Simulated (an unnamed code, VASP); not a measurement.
Os in VASP and in the unnamed code

```
Os
1.0
     2.51708    0.00000    0.00000
     0.00000    2.51708    0.00000
     0.00000    0.00000    2.51708
Os
1
Cartesian
  0.0000 0.0000 0.0000
```

Alike in both runs: functional LDA; k mesh 13 × 13 × 13; occupations fermi-dirac, width 0.1 eV; no spin polarisation.

The unnamed code relaxed the structure, and its values are those at the end. VASP's run is a single point on that final structure, the one shown.

|  | VASP | unnamed code |
| --- | --- | --- |
| version | VASP 6.6.1 | unnamed code |
| potentials or method | VASP PAW LDA potentials, release 64 (Os), cutoff 520 eV | plane waves (420 eV) with PAW, scalar-relativistic |
| valence electrons in the cell | 8 | 16 |

|  | VASP | unnamed code | unnamed code less VASP |
| --- | --- | --- | --- |
| pressure (GPa) | 0.0 | 0.0 | -0.05 |

LDA's correlation is that of Perdew and Zunger in VASP and of Perdew and Wang (1992) in the unnamed code. VASP's potentials hold 8 valence electrons a cell and the unnamed code's 16, so a difference there can come from the potentials and not from the codes.

Neither program's run includes spin-orbit coupling.

Time and hardware:

|  | VASP | unnamed code |
| --- | --- | --- |
| wall time | not given | 1.9 s |
| run on | 1 core | 2 threads |
| processor | Intel Xeon 6975P-C (Granite Rapids) | Intel Xeon Platinum 8488C (Sapphire Rapids) |
| launch command | `mpirun -np 1 vasp_std > vasp.out` | not recorded |

Each run was timed once on a shared host, so it is rough. The unnamed code's time covers its whole relaxation, of 5 steps. The unnamed code was a development build. These times show the scale of the cost.
